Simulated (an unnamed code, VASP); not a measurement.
ZrS2: VASP beside the unnamed code

The input INCAR:

```
  PREC = Accurate
  ENCUT = 400
  EDIFF = 1E-6
  ISMEAR = 0
  SIGMA = 0.02
  LREAL = F
  LASPH = T
  NELM = 120
  ALGO = Normal
  ISIF = 2
  LWAVE = F
  LCHARG = F
  LDIPOL = T
  IDIPOL = 3
  DIPOL = 0.5 0.5 0.500
  GGA = PE
  IVDW = 12
  NBANDS = 19
  GGA_COMPAT = F
  NELMDL = -8
```

File KPOINTS:

```
Automatic mesh
0
Gamma
  9 9 1
```

POSCAR

```
ZrS2
1.0
    3.6490000000      0.0000000000      0.0000000000
   -1.8245000000      3.1601266984      0.0000000000
    0.0000000000      0.0000000000     32.0000000000
Zr S
1 2
Direct
    0.0000000000      0.0000000000      0.5000000000
    0.3333333333      0.6666666667      0.5485468750
    0.6666666667      0.3333333333      0.4514531250
```

Input for the unnamed code:

```yaml
crystal:
  lattice:
    - [3.649, 0.0, 0.0]
    - [-1.8245, 3.1601266984, 0.0]
    - [0.0, 0.0, 32.0]
  atoms:
    - { symbol: Zr, position: [0.0, 0.0, 0.5] }
    - { symbol: S, position: [0.3333333333, 0.6666666667, 0.548546875] }
    - { symbol: S, position: [0.6666666667, 0.3333333333, 0.451453125] }
  periodic: [true, true, false]
basis:
  ecutwfc: 420
kpoints:
  mp_grid: { grid: [9, 9, 1] }
hamiltonian:
  xc: pbe
  pseudopotentials: { kind: paw, paw: { folder: soft_1 } }
  dispersion: d3bj
scf:
  occupations: { method: gaussian, width: 0.02 }
output:
  forces: true
  stress: true
  eigenvalues: true
```

Alike in both runs: task single point; functional PBE; dispersion D3(BJ); k mesh 9 × 9 × 1; occupations gaussian, width 0.02 eV; no spin polarisation.

|  | VASP | unnamed code |
| --- | --- | --- |
| version | VASP 6.6.1 | unnamed code |
| potentials or method | VASP PAW PBE potentials, release 64 (Zr_sv, S), cutoff 400 eV | scalar-relativistic, plane waves, PAW |
| valence electrons in the cell | 24 | 24 |

```tsv
	VASP	unnamed code	unnamed code less VASP
gap on the k mesh at the Fermi level (eV)	0.84	0.84	+0.002
least direct gap on the mesh (eV)	1.62	1.62	-0.004
rms of the force components (eV/Å)	0.482	0.485	+0.0028
```

Atom by atom the forces differ by 0.003 eV/Å (rms over components).

Run times:

- unnamed code: 7.4 s of wall time on 1 thread of an Intel Xeon Platinum 8259CL (Skylake/Cascade Lake), started by `dft run input.yaml --threads 1 --pin off --max-ram 3072MiB --backend cpu --events-out ev --progress --plain --runs-dir out`.

Each time is that of a single run on a shared host, so it is rough. A time includes anything else that the run computed. The unnamed code was a development build.
